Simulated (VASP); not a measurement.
MgZn15O16:

```
O Zn Mg
1.0
     0.00000    8.52416    8.52416
     8.52416    0.00000    8.52416
     8.52416    8.52416    0.00000
O Zn Mg
64 60 4
Direct
  0.37315 0.12684 0.12422
  0.87531 0.12486 0.12532
  0.12600 0.37408 0.37517
  0.37756 0.62389 0.12396
  0.37561 0.12154 0.62565
  0.62375 0.37715 0.37552
  0.87514 0.62423 0.12458
  0.87593 0.12480 0.62668
  0.12594 0.87428 0.37432
  0.12326 0.37656 0.87412
  0.37766 0.62228 0.62603
  0.62648 0.87599 0.37516
  0.62230 0.37828 0.87595
  0.87402 0.62435 0.62538
  0.12358 0.87368 0.88018
  0.62332 0.87906 0.87315
  0.12677 0.37737 0.11956
  0.37551 0.12492 0.37604
  0.62645 0.37731 0.12566
  0.87443 0.12628 0.37579
  0.12245 0.87549 0.12505
  0.12422 0.37623 0.62481
  0.37445 0.62169 0.37771
  0.62660 0.87801 0.12149
  0.37459 0.12606 0.87497
  0.62489 0.37458 0.62506
  0.87445 0.62439 0.37543
  0.87736 0.12425 0.87213
  0.12411 0.87478 0.62893
  0.37714 0.62434 0.87659
  0.62906 0.87687 0.61926
  0.87555 0.62452 0.87357
  0.12783 0.11919 0.37584
  0.37463 0.37608 0.12287
  0.62832 0.12374 0.37474
  0.87792 0.37474 0.12311
  0.12738 0.62625 0.37327
  0.37467 0.87812 0.12288
  0.12775 0.12348 0.87443
  0.37495 0.37441 0.62938
  0.62399 0.62553 0.37537
  0.87293 0.87617 0.12427
  0.62377 0.12656 0.87680
  0.87644 0.37535 0.62330
  0.12606 0.62785 0.87027
  0.37506 0.87614 0.62313
  0.62427 0.62078 0.87289
  0.87473 0.87120 0.62728
  0.12322 0.12565 0.12553
  0.62153 0.13072 0.12602
  0.12158 0.62631 0.12656
  0.12362 0.12479 0.62142
  0.37651 0.37393 0.37786
  0.62402 0.62268 0.12648
  0.62748 0.12411 0.62666
  0.87402 0.37488 0.37586
  0.12418 0.62561 0.62404
  0.37437 0.87517 0.37580
  0.37487 0.37422 0.87404
  0.62555 0.62698 0.62374
  0.87594 0.87252 0.37497
  0.87602 0.37278 0.87447
  0.37568 0.87461 0.87711
  0.87235 0.87819 0.87512
  0.00401 0.99730 0.00111
  0.50070 0.99825 0.00185
  0.99900 0.49642 0.00057
  0.99879 0.00272 0.49857
  0.25129 0.25118 0.24780
  0.50133 0.49821 0.99923
  0.50124 0.99514 0.50248
  0.74907 0.24978 0.25437
  0.25173 0.75020 0.25143
  0.49921 0.49880 0.49687
  0.74748 0.75166 0.24984
  0.74974 0.25016 0.74765
  0.25196 0.74921 0.74628
  0.74700 0.75356 0.74967
  0.99670 0.00192 0.25362
  0.25105 0.25039 0.00213
  0.49894 0.00433 0.25039
  0.75182 0.25096 0.99957
  0.99906 0.49663 0.25293
  0.25168 0.75140 0.99838
  0.00425 0.99930 0.74534
  0.50048 0.50371 0.25032
  0.74571 0.74975 0.00613
  0.50073 0.99926 0.75129
  0.00111 0.50093 0.74865
  0.25071 0.75132 0.49821
  0.50150 0.50054 0.74587
  0.74892 0.75336 0.49880
  0.99924 0.24878 0.00267
  0.25174 0.00064 0.24728
  0.50076 0.25346 0.99646
  0.74987 0.00125 0.25019
  0.00108 0.74538 0.00197
  0.00108 0.24925 0.49540
  0.25155 0.49860 0.25190
  0.49771 0.74736 0.00367
  0.24914 0.00216 0.75201
  0.49872 0.25315 0.49946
  0.74941 0.50112 0.24986
  0.74897 0.00036 0.75215
  0.00303 0.74686 0.50199
  0.25139 0.50034 0.74995
  0.50108 0.75087 0.49623
  0.74807 0.50317 0.75280
  0.25095 0.99949 0.99830
  0.74828 0.00081 0.00061
  0.99849 0.25299 0.25350
  0.24766 0.50175 0.99740
  0.24998 0.00256 0.50154
  0.49792 0.25317 0.24906
  0.75005 0.49896 0.00163
  0.75063 0.99699 0.50261
  0.99977 0.74608 0.25444
  0.99725 0.25139 0.75096
  0.25149 0.50476 0.49614
  0.49996 0.74931 0.25030
  0.50082 0.24912 0.75254
  0.74809 0.50101 0.50225
  0.00043 0.75136 0.74878
  0.49894 0.75146 0.74925
  0.00356 0.49688 0.50317
  0.24677 0.25133 0.75499
  0.25103 0.24885 0.50088
  0.74891 0.25151 0.49892
```

```yaml
Program: VASP 6.6.1
Task: relaxation of volume and atoms at fixed shape
Functional: PBEsol
Potentials_or_basis: VASP PAW PBE potentials, release 64 (O, Zn, Mg)
Cutoff: 700 eV
k_mesh: 1 × 1 × 1, shifted
Occupations: fermi-dirac, width 0.05 eV
Spin: no spin polarisation
```

At the start: pressure 1.2 GPa; volume 9.68 Å³/atom.

Question: How do energy, volume and symmetry change on relaxing?

Answer: Over 13 steps the energy falls by 6.1 meV/atom and the volume is 9.73 Å³/atom (+0.5 %); space group P1 (No. 1, to 0.1 Å) before, C2 (No. 5, to 0.1 Å).

Step by step:
```csv
step,energy change (eV),largest force (eV/Å),pressure (GPa),volume (Å³)
1,0.0000,0.8610,1.24,1238.75
2,-0.5744,0.2893,-1.02,1252.25
3,-0.5822,0.2867,-1.28,1253.96
4,-0.7157,0.2022,0.36,1242.55
5,-0.7171,0.1941,0.61,1240.96
6,-0.7608,0.1067,0.06,1244.34
7,-0.7631,0.1239,-0.07,1245.19
8,-0.7759,0.0563,-0.05,1245.04
9,-0.7774,0.0593,-0.04,1244.96
10,-0.7811,0.0410,0.05,1244.36
11,-0.7812,0.0408,0.14,1243.71
12,-0.7817,0.0338,0.09,1243.99
13,-0.7836,0.0236,-0.07,1245.02
```

Final structure:
```
O Zn Mg
1.0
     0.00000    8.53852    8.53852
     8.53852    0.00000    8.53852
     8.53852    8.53852    0.00000
O Zn Mg
64 60 4
Direct
  0.37467 0.12616 0.12511
  0.87512 0.12487 0.12550
  0.12547 0.37493 0.37800
  0.37490 0.62487 0.12549
  0.37238 0.12762 0.62555
  0.62605 0.37410 0.37690
  0.87510 0.62474 0.12517
  0.87426 0.12625 0.62386
  0.12486 0.87507 0.37538
  0.12569 0.37404 0.87373
  0.37531 0.62510 0.62457
  0.62512 0.87587 0.37494
  0.62538 0.37567 0.87436
  0.87655 0.62333 0.62404
  0.12495 0.87539 0.87502
  0.62469 0.87572 0.87486
  0.12489 0.37541 0.12509
  0.37433 0.12661 0.37629
  0.62503 0.37551 0.12539
  0.87394 0.12619 0.37679
  0.12495 0.87496 0.12543
  0.12663 0.37319 0.62361
  0.37495 0.62478 0.37529
  0.62456 0.87618 0.12512
  0.37341 0.12653 0.87408
  0.62638 0.37407 0.62373
  0.87661 0.62360 0.37642
  0.87551 0.12523 0.87467
  0.12511 0.87551 0.62496
  0.37499 0.62524 0.87457
  0.62518 0.87541 0.62502
  0.87500 0.62469 0.87486
  0.12539 0.12553 0.37475
  0.37496 0.37571 0.12478
  0.62547 0.12501 0.37552
  0.87497 0.37506 0.12517
  0.12399 0.62360 0.37647
  0.37461 0.87534 0.12533
  0.12609 0.12612 0.87444
  0.37340 0.37400 0.62650
  0.62531 0.62556 0.37469
  0.87488 0.87527 0.12521
  0.62499 0.12582 0.87511
  0.87646 0.37627 0.62413
  0.12487 0.62522 0.87466
  0.37518 0.87540 0.62500
  0.62501 0.62522 0.87473
  0.87516 0.87449 0.62538
  0.12466 0.12526 0.12552
  0.62501 0.12637 0.12485
  0.12460 0.62502 0.12514
  0.12650 0.12585 0.62389
  0.37466 0.37362 0.37605
  0.62463 0.62530 0.12533
  0.62625 0.12630 0.62450
  0.87431 0.37359 0.37625
  0.12515 0.62519 0.62496
  0.37503 0.87560 0.37506
  0.37504 0.37558 0.87476
  0.62493 0.62569 0.62452
  0.87516 0.87499 0.37539
  0.87495 0.37472 0.87546
  0.37521 0.87503 0.87507
  0.87498 0.87542 0.87496
  0.00093 0.00066 0.99946
  0.49903 0.00131 0.99939
  0.00049 0.49961 0.99910
  0.00038 0.99991 0.50019
  0.24935 0.25142 0.25064
  0.49997 0.50058 0.99982
  0.49948 0.00087 0.50104
  0.75010 0.25015 0.25022
  0.24914 0.74896 0.25111
  0.49913 0.49949 0.50090
  0.75090 0.74957 0.25057
  0.75118 0.25102 0.74927
  0.24992 0.75019 0.75003
  0.75090 0.74919 0.74936
  0.99922 0.00086 0.25112
  0.24991 0.25038 0.00023
  0.49937 0.00168 0.25051
  0.75016 0.25044 0.99993
  0.99987 0.49853 0.25155
  0.24997 0.74989 0.00023
  0.00016 0.00158 0.74854
  0.50012 0.49859 0.25194
  0.74962 0.75061 0.00023
  0.50010 0.00162 0.74888
  0.00085 0.49915 0.74921
  0.25019 0.75017 0.49996
  0.50100 0.49960 0.74887
  0.75003 0.75041 0.49977
  0.99976 0.24998 0.00040
  0.25025 0.00031 0.24990
  0.49996 0.25076 0.99987
  0.75009 0.00016 0.25020
  0.99960 0.75033 0.00009
  0.00038 0.24982 0.50016
  0.25010 0.50024 0.24988
  0.49983 0.75031 0.00026
  0.25011 0.99953 0.75053
  0.50036 0.24988 0.50050
  0.74996 0.50057 0.24982
  0.74992 0.99992 0.75069
  0.00025 0.74997 0.50010
  0.24996 0.50045 0.74993
  0.50028 0.75068 0.49950
  0.74996 0.50037 0.74989
  0.25005 0.99964 0.00061
  0.74966 0.00040 0.00029
  0.00014 0.25003 0.24997
  0.24972 0.50061 0.99990
  0.25028 0.00013 0.49981
  0.50050 0.25058 0.24983
  0.74981 0.50040 0.00019
  0.75034 0.99979 0.50047
  0.99995 0.75035 0.24979
  0.00035 0.24987 0.75016
  0.25027 0.49984 0.50012
  0.50010 0.75070 0.24973
  0.50003 0.25020 0.75059
  0.74996 0.50051 0.49965
  0.99978 0.75006 0.75023
  0.49991 0.75018 0.75006
  0.00049 0.49961 0.50071
  0.24922 0.25059 0.75029
  0.25097 0.24938 0.49967
  0.75021 0.25004 0.50034
```

Caveat: the PAW data sets were made with another functional, which shifts forces and pressure a little.

Time and hardware: the PBEsol cell relaxation behind this (128 atoms in its input) took 2 h of wall time on 8 MPI ranks of Intel Xeon 6975P-C (Granite Rapids). Command: `mpirun -np 8 vasp_std > vasp.out`. The host was shared with other jobs, which can slow a run.
